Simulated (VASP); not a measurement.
# Pd (P6_3/mmc) in VASP: a series of runs

Pd is run at these levels: PBEsol; tasks: relaxation of cell and atoms.

Program: VASP 6.6.1. These are calculated values, not measurements. Logs are shortened: lines on timing, memory, paths and dates and some standing lists are left out, and cuts for length are marked.

## Step 1: The cell of the first run

It takes space group P6_3/mmc (No. 194, hexagonal). The conventional cell has a = 2.750 Å, b = 2.750 Å, c = 4.491 Å, α = 90.00°, β = 90.00°, γ = 120.00°. Within 3.6 Å of Pd (site symmetry -6m2) lie 12 Pd at 2.75 Å.

This isn't the form of Pd at room conditions, which is fcc.

## Step 2: Relaxation of cell and atoms, PBEsol, target pressure 45 GPa, at which the enthalpy is minimised

Contents of INCAR:

```
PREC = Accurate
ENCUT = 500
EDIFF = 1E-7
ISMEAR = -1
SIGMA = 0.05
LREAL = F
LASPH = T
NELM = 120
ALGO = Normal
ISIF = 3
LWAVE = F
LCHARG = F
GGA = PS
IBRION = 2
NSW = 80
EDIFFG = -0.02
PSTRESS = 450.0
GGA_COMPAT = F
NELMIN = 4
```

Contents of KPOINTS:

```
Automatic mesh
0
Gamma
  10 10 6
```

Contents of POSCAR:

```
Pd
1.0
    2.7500000000      0.0000000000      0.0000000000
   -1.3750000000      2.3815698604      0.0000000000
    0.0000000000      0.0000000000      4.4907500000
Pd
2
Direct
    0.3333333333      0.6666666667      0.2500000000
    0.6666666667      0.3333333333      0.7500000000
```

Potentials or basis: VASP PAW PBE potentials, release 64 (Pd).

The run is started by

```bash
$ cat potpaw_PBE.64/Pd/POTCAR > POTCAR
$ mpirun -np 1 vasp_std > vasp.out
```

OUTCAR:

```text
PREC = Accurate
   ENCUT = 500
   EDIFF = 1E-7
   ISMEAR = -1
   LREAL = F
   LASPH = T
   NELM = 120
   ISIF = 3
   GGA = PS
   IBRION = 2
   NSW = 80
   EDIFFG = -0.02
   PSTRESS = 450.0
   NELMIN = 4

 ion  position               nearest neighbor table
   1  0.333  0.667  0.250-   2 2.75   2 2.75   2 2.75   2 2.75   2 2.75   2 2.75
   2  0.667  0.333  0.750-   1 2.75   1 2.75   1 2.75   1 2.75   1 2.75   1 2.75

  LATTYP: Found a hexagonal cell.
 ALAT       =     2.7500000000
 C/A-ratio  =     1.6330000000

  Lattice vectors:

 A1 = (   2.7500000000,   0.0000000000,   0.0000000000)
 A2 = (  -1.3750000000,   2.3815698604,   0.0000000000)
 A3 = (   0.0000000000,   0.0000000000,   4.4907500000)

Analysis of symmetry for initial positions (statically):
=====================================================================
 Subroutine PRICEL returns:
 Original cell was already a primitive cell.

 Routine SETGRP: Setting up the symmetry group for a
 hexagonal supercell.

 Subroutine GETGRP returns: Found 24 space group operations
 (whereof 12 operations were pure point group operations)
 out of a pool of 24 trial point group operations.

The static configuration has the point symmetry D_3d.
 The point group associated with its full space group is D_6h.

Analysis of symmetry for dynamics (positions and initial velocities):
=====================================================================
 Subroutine PRICEL returns:
 Original cell was already a primitive cell.

 Routine SETGRP: Setting up the symmetry group for a
 hexagonal supercell.

 Subroutine GETGRP returns: Found 24 space group operations
 (whereof 12 operations were pure point group operations)
 out of a pool of 24 trial point group operations.

The dynamic configuration has the point symmetry D_3d.
 The point group associated with its full space group is D_6h.

 Subroutine INISYM returns: Found 24 space group operations
 (whereof 12 operations are pure point group operations),
 and found     1 'primitive' translations

----------------------------------------------------------------------------------------

                                     Primitive cell

  volume of cell :      29.4113

  direct lattice vectors                    reciprocal lattice vectors
     2.750000000  0.000000000  0.000000000     0.363636364  0.209945552  0.000000000
    -1.375000000  2.381569860  0.000000000     0.000000000  0.419891105  0.000000000
     0.000000000  0.000000000  4.490750000     0.000000000  0.000000000  0.222679953

  length of vectors
     2.750000000  2.750000000  4.490750000     0.419891105  0.419891105  0.222679953

  position of ions in fractional coordinates (direct lattice)
     0.333333333  0.666666667  0.250000000
     0.666666667  0.333333333  0.750000000

[... 82 lines left out ...]
   ISIF   =      3    stress and relaxation
   ISYM   =      2    0-nonsym 1-usesym 2-fastsym
   POTIM  = 0.5000    time-step for ionic-motion
   TEBEG  =    0.0;   TEEND  =   0.0 temperature during run
   PSTRESS=  450.0 pullay stress
   NELECT =      20.0000    total number of electrons
   NUPDOWN=      -1.0000    fix difference up-down
   EMIN   =  10.00;   EMAX   =-10.00  energy-range for DOS
   EFERMI =   0.00;   METHOD = LEGACY
   ISMEAR =    -1;   SIGMA  =   0.05  broadening in eV -4-tet -1-fermi 0-gaus
   EFERMI_NEDOS =   21; number of points for ismear=-14 and -15
   IALGO  =     38    algorithm
   IMIX   =      4    mixing-type and parameters
     AMIX     =   0.40;   BMIX     =  1.00
     AMIX_MAG =   1.60;   BMIX_MAG =  1.00
  volume/ion in A,a.u.               =      14.71        99.24
  Fermi-wavevector in a.u.,A,eV,Ry     =   1.439616  2.720479 28.197978  2.072493
  Thomas-Fermi vector in A             =   2.558451
   LORBIT       =      0    0 simple, 1 ext, 2 COOP (PROOUT), +10 PAW based schemes
   GGA     = PS    functional components
   LHFCALC =     F    Hartree Fock is set to
   AEXX    =    0.0000 exact exchange contribution
   IVDW    =     0    specifies the selected vdW correction
   LEPSILON=     F    determine dielectric tensor
   LRPA    =     F    only Hartree local field effects (RPA)
 conjugate gradient relaxation of ions
 non-spin polarized calculation
  energy-cutoff  :      500.00
  volume of cell :       29.41
 maximum number of plane-waves:       766
 NGX is ok and might be reduce to    20

--------------------------------------- Ionic step        1  -------------------------------------------

 number of electron      20.0000004 magnetization

 Free energy of the ion-electron system (eV)
  ---------------------------------------------------
  ext. energy  EPLUGINS =         0.00000000
  ---------------------------------------------------
  free energy    TOTEN  =       -11.86523545 eV

  energy without entropy =      -11.82179419  energy(sigma->0) =      -11.84351482

 E-fermi :   9.6931     XC(G=0): -13.3950

 val. band max:        9.6891536649   @ k =   0.4000   0.1000   0.0000
 cond. band min:       9.7123473460   @ k =   0.3000   0.2000   0.5000
 fundamental gap:      0.0231936811
 Fermi energy:         9.6931478016

 k-point     1 :       0.0000    0.0000    0.0000
  band No.  band energies     occupation
      1       2.4075      2.00000
      2       4.3155      2.00000
      3       6.8234      2.00000
      4       6.9253      2.00000
      5       6.9253      2.00000
      6       7.3141      2.00000
      7       7.3141      2.00000
      8       7.8901      2.00000
      9       7.8901      2.00000
     10       9.4496      1.98479
     11       9.4496      1.98479
     12      10.5918      0.00000
     13      16.9477      0.00000
     14      26.6312      0.00000
[... 500 lines left out ...]
  energy  without entropy=      -11.5448591657  energy(sigma->0) =      -11.56326244

  enthalpy is  TOTEN    =        -4.2795026122 eV   P V=        7.3021630928

[... ionic steps 4 to 7 ...]

--------------------------------------- Ionic step        8  -------------------------------------------

 number of electron      19.9999998 magnetization

------------------------ aborting loop because EDIFF is reached ----------------------------------------
[... 71 lines left out ...]
--------------------------------------- Ionic step       10  -------------------------------------------

 number of electron      19.9999998 magnetization

 Free energy of the ion-electron system (eV)
  ---------------------------------------------------
  ext. energy  EPLUGINS =         0.00000000
  ---------------------------------------------------
  free energy    TOTEN  =       -11.38680108 eV

  energy without entropy =      -11.35412497  energy(sigma->0) =      -11.37046302

 E-fermi :  12.6058     XC(G=0): -14.3873

 val. band max:       12.5866720983   @ k =   0.4000  -0.0000   0.3333
 cond. band min:      12.6171035533   @ k =   0.3000   0.0000   0.0000
 fundamental gap:      0.0304314550
 Fermi energy:        12.6057647905

 k-point     1 :       0.0000    0.0000    0.0000
  band No.  band energies     occupation
      1       4.0169      2.00000
      2       5.8442      2.00000
      3       8.7289      2.00000
      4       9.0199      2.00000
      5       9.0199      2.00000
      6       9.4860      2.00000
      7       9.4860      2.00000
      8      10.4473      2.00000
      9      10.4473      2.00000
     10      12.3004      1.99555
     11      12.3004      1.99555
     12      12.9064      0.00488
     13      20.8553      0.00000
     14      29.7324      0.00000
[... 424 lines left out ...]
  energy  without entropy=      -11.3541249710  energy(sigma->0) =      -11.37046302

  enthalpy is  TOTEN    =        -4.3206751184 eV   P V=        7.0661259589

 reached required accuracy - stopping structural energy minimisation
```

OSZICAR:

```text
N       E                     dE             d eps       ncg     rms          rms(c)
DAV:   1     0.105785987831E+03    0.10579E+03   -0.10541E+04  1568   0.137E+03
[... 87 lines left out ...]
       N       E                     dE             d eps       ncg     rms          rms(c)
DAV:   1    -0.113940362309E+02   -0.48820E-01   -0.12239E-01  1592   0.416E+00    0.669E-01
DAV:   2    -0.113869618608E+02    0.70744E-02   -0.16870E-02  1610   0.151E+00    0.186E-01
DAV:   3    -0.113868043655E+02    0.15750E-03   -0.37569E-04  1874   0.203E-01    0.960E-02
DAV:   4    -0.113868010776E+02    0.32879E-05   -0.11806E-04  1688   0.994E-02    0.990E-03
DAV:   5    -0.113868010803E+02   -0.26732E-08   -0.46636E-06  1838   0.239E-02    0.366E-03
DAV:   6    -0.113868010773E+02    0.30113E-08   -0.50944E-07  1748   0.775E-03
  10 F= -.43206751E+01 E0= -.43043371E+01  d E =-.119669E-03
```

CONTCAR:

```text
Pd
   1.00000000000000
     2.5900671417897376   -0.0000000000000000    0.0000000000000000
    -1.2950335708948688    2.2430639422880043    0.0000000000000000
     0.0000000000000000    0.0000000000000000    4.3303875652216508
  Pd
     2
Direct
     0.3333333332999970    0.6666666667000030    0.2500000000000000
     0.6666666667000030    0.3333333332999970    0.7500000000000000

  0.00000000E+00  0.00000000E+00  0.00000000E+00
  0.00000000E+00  0.00000000E+00  0.00000000E+00
```

Wall time 1.9 min (1 thread of Intel Xeon 8481C, shared host); peak memory 0.16 GiB.

What came out:

```yaml
Free_energy: -11.3868 eV
Relaxed_volume: 12.58 Å³/atom
Relaxed_cell: a = 2.590 Å, b = 2.590 Å, c = 4.330 Å, α = 90.00°, β = 90.00°, γ = 120.00°
Space_group_after_relaxing_to_0.1_Å: P6_3/mmc (No. 194)
Energy_change_on_relaxing_the_run_minimises_the_enthalpy: +239.2 meV/atom
Ionic_steps: 10
Pressure_after_relaxing: 45.0 GPa
Band_gap_on_the_k_mesh: zero (bands 10 and 11 overlap by 1.22 eV)
```

Step by step:
| step | energy change (eV) | largest force (eV/Å) | pressure (GPa) | volume (Å³) |
| --- | --- | --- | --- | --- |
| 1 | 0.0000 | 0.0000 | -1.22 | 29.41 |
| 2 | 18.1672 | 0.0000 | 783.61 | 14.79 |
| 3 | 0.2836 | 0.0000 | 32.19 | 26.00 |
| 4 | 0.3699 | 0.0000 | 37.95 | 25.60 |
| 5 | 0.4900 | 0.0000 | 45.35 | 25.14 |
| 6 | 0.4674 | 0.0000 | 44.00 | 25.22 |
| 7 | 0.4650 | 0.0000 | 44.20 | 25.21 |
| 8 | 0.4651 | 0.0000 | 44.21 | 25.21 |
| 9 | 0.5200 | 0.0000 | 47.46 | 25.01 |
| 10 | 0.4784 | 0.0000 | 45.02 | 25.16 |

Final structure:
```
Pd
1.0
     2.59007    0.00000    0.00000
    -1.29503    2.24306    0.00000
     0.00000    0.00000    4.33039
Pd
2
Cartesian
  0.0000 1.4954 1.0826
  1.2950 0.7477 3.2478
```

Levels at points of the mesh, in eV from the Fermi level:
| k point | band 6 | band 7 | band 8 | band 9 | band 10 | band 11 | band 12 | band 13 | band 14 |
| --- | --- | --- | --- | --- | --- | --- | --- | --- | --- |
| (0.00, 0.00, 0.00) | -3.12 | -3.12 | -2.16 | -2.16 | -0.31 | -0.31 | 0.30 | 8.25 | 17.13 |
| (0.50, 0.00, 0.00) | -2.84 | -2.43 | 0.06 | 0.07 | 0.32 | 2.89 | 5.21 | 10.71 | 10.90 |
| (0.00, 0.00, 0.50) | -3.63 | -3.63 | -3.63 | -0.90 | -0.90 | -0.90 | -0.90 | 15.15 | 15.15 |
| (0.50, 0.00, 0.50) | -2.03 | -0.70 | -0.70 | 0.22 | 0.22 | 2.62 | 2.62 | 9.65 | 9.65 |

Caveat: the cell is relaxed towards a set pressure, so the run minimises the enthalpy, not the energy; the PAW data sets were made with another functional, which shifts forces and pressure a little.

## Step 3: Relaxation of cell and atoms, PBEsol

Contents of INCAR:

```
PREC = Accurate
ENCUT = 500
EDIFF = 1E-7
ISMEAR = -1
SIGMA = 0.05
LREAL = False
LASPH = True
NELM = 120
ALGO = Normal
ISIF = 3
LWAVE = False
LCHARG = False
GGA = PS
IBRION = 2
NSW = 80
EDIFFG = -0.02
GGA_COMPAT = False
NELMIN = 4
```

Contents of KPOINTS:

```
regular mesh
0
Gamma
  10 10 6
```

POSCAR is that of step 2.

Potentials or basis: VASP PAW PBE potentials, release 64 (Pd).

The run is started by

```bash
$ cat potpaw_PBE.64/Pd/POTCAR > POTCAR
$ mpirun -np 1 vasp_std > vasp.out
```

OUTCAR:

```text
PREC = Accurate
   ENCUT = 500
   EDIFF = 1E-7
   ISMEAR = -1
   LREAL = False
   LASPH = True
   NELM = 120
   ISIF = 3
   GGA = PS
   IBRION = 2
   NSW = 80
   EDIFFG = -0.02
   NELMIN = 4

 ion  position               nearest neighbor table
   1  0.333  0.667  0.250-   2 2.75   2 2.75   2 2.75   2 2.75   2 2.75   2 2.75
   2  0.667  0.333  0.750-   1 2.75   1 2.75   1 2.75   1 2.75   1 2.75   1 2.75

  LATTYP: Found a hexagonal cell.
 ALAT       =     2.7500000000
 C/A-ratio  =     1.6330000000

  Lattice vectors:

 A1 = (   2.7500000000,   0.0000000000,   0.0000000000)
 A2 = (  -1.3750000000,   2.3815698604,   0.0000000000)
 A3 = (   0.0000000000,   0.0000000000,   4.4907500000)

Analysis of symmetry for initial positions (statically):
[... 380 lines left out ...]
      6       7.3303      2.00000
      7       7.3303      2.00000
      8       8.1267      2.00000
      9       8.1267      2.00000
     10       9.5542      1.98091
     11       9.5542      1.98091
     12      10.4346      0.00000
     13      16.6929      0.00000
     14      26.9217      0.00000
[... 377 lines left out ...]
      1       4.6565      2.00000
      2       4.7874      2.00000
      3       5.6175      2.00000
      4       6.3186      2.00000
      5       6.9754      2.00000
      6       7.7442      2.00000
      7       8.3403      2.00000
      8       9.4005      1.99911
      9       9.5765      1.97030
     10       9.8607      0.36805
     11      12.1042      0.00000
     12      15.0871      0.00000
     13      18.4654      0.00000
     14      20.1769      0.00000

 [... further k-points ...]

------------------------ aborting loop because EDIFF is reached ----------------------------------------

  FORCE on cell =-STRESS in cart. coord.  units (eV):
  Direction    XX          YY          ZZ          XY          YZ          ZX
  --------------------------------------------------------------------------------------
  -------------------------------------------------------------------------------------
  Total       -0.0388817     -0.0388817     -0.0109403      0.0000000      0.0000000      0.0000000
  in kB       -2.1300906     -2.1300906     -0.5993499      0.0000000      0.0000000      0.0000000
  external PRESSURE =      -1.6198437 kB  Pullay stress =       0.0000000 kB
[... 17 lines left out ...]
  FREE ENERGIE OF THE ION-ELECTRON SYSTEM (eV)
  ---------------------------------------------------
  free  energy   TOTEN  =       -11.8739830128 eV

  energy  without entropy=      -11.8347902927  energy(sigma->0) =      -11.85438665

 reached required accuracy - stopping structural energy minimisation
```

Wall time 76 s (1 thread of Intel Xeon 8481C, shared host); peak memory 0.15 GiB.

What came out:

```
Free energy                           : -11.8740 eV
Relaxed volume                        : 14.62 Å³/atom
Relaxed cell                          : a = 2.719 Å, b = 2.719 Å, c = 4.566 Å, α = 90.00°, β = 90.00°, γ = 120.00°
Space group after relaxing (to 0.1 Å) : P6_3/mmc (No. 194)
Energy gained by relaxing             : 4.4 meV/atom
Ionic steps                           : 6
Pressure after relaxing               : -0.2 GPa
Band gap on the k mesh                : zero (bands 10 and 11 overlap by 0.94 eV)
```

Step by step:
| step | energy change (eV) | largest force (eV/Å) | pressure (GPa) | volume (Å³) |
| --- | --- | --- | --- | --- |
| 1 | 0.0000 | 0.0000 | -1.22 | 29.41 |
| 2 | -0.0060 | 0.0000 | 2.02 | 28.93 |
| 3 | -0.0061 | 0.0000 | 1.60 | 28.99 |
| 4 | -0.0080 | 0.0000 | -0.44 | 29.30 |
| 5 | -0.0087 | 0.0000 | 0.20 | 29.19 |
| 6 | -0.0087 | 0.0000 | -0.16 | 29.25 |

Final structure:
```xyz
2
Lattice="2.7195 0.0000 0.0000 -1.3597 2.3551 0.0000 0.0000 0.0000 4.5662" Properties=species:S:1:pos:R:3 pbc="T T T"
Pd    0.0000    1.5701    1.1416
Pd    1.3597    0.7850    3.4247
```

Caveat: the PAW data sets were made with another functional, which shifts forces and pressure a little.

The gap in the log of VASP goes by the Fermi energy; the results here count the filled bands.